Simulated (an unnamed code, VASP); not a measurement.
Two plane-wave programs on ScAl3

```xyz
4
Lattice="-2.0556 2.0556 4.3698 2.0556 -2.0556 4.3698 2.0556 2.0556 -4.3698" Properties=species:S:1:pos:R:3 pbc="T T T"
Sc    0.0000    0.0000    0.0000
Al    0.0000    2.0556    2.1849
Al    2.0556    0.0000    2.1849
Al    0.0000    0.0000    4.3698
```

Change from the starting cell: strain +0.0300 x Voigt [1, 1, 0, 0, 0, 0], atoms carried along.

Alike in both runs: task single point; functional PBEsol; k mesh 16 × 16 × 16; occupations gaussian, width 0.15 eV; no spin polarisation.

|  | VASP | unnamed code |
| --- | --- | --- |
| version | VASP 6.6.1 | unnamed code |
| potentials or method | VASP PAW PBE potentials, release 64 (Sc_sv, Al) | scalar-relativistic, plane waves, PAW |
| plane-wave cutoff (eV) | 520 | 420 |
| valence electrons in the cell | 20 | 20 |

```csv
,VASP,unnamed code,unnamed code less VASP
gap on the k mesh at the Fermi level (eV),none,none,-
pressure (GPa),-4.6,-4.7,-0.09
"traceless stress, the component that is largest in VASP (GPa)",2.42,2.42,+0.002
```

VASP's potentials were made for PBE, not for PBEsol. A gap of «none» marks a metal or a gap that the smearing closes.

Run times:

- unnamed code: 22 s of wall time on 1 thread of an Intel Xeon Platinum 8259CL (Skylake/Cascade Lake), started by `dft run input.yaml --threads 1 --pin off --max-ram 2560MiB --backend cpu --events-out ev --progress --plain --runs-dir out`.

Each time is that of a single run on a host shared with other jobs, which can slow it. A time includes anything else that the run computed. The unnamed code was a development build.
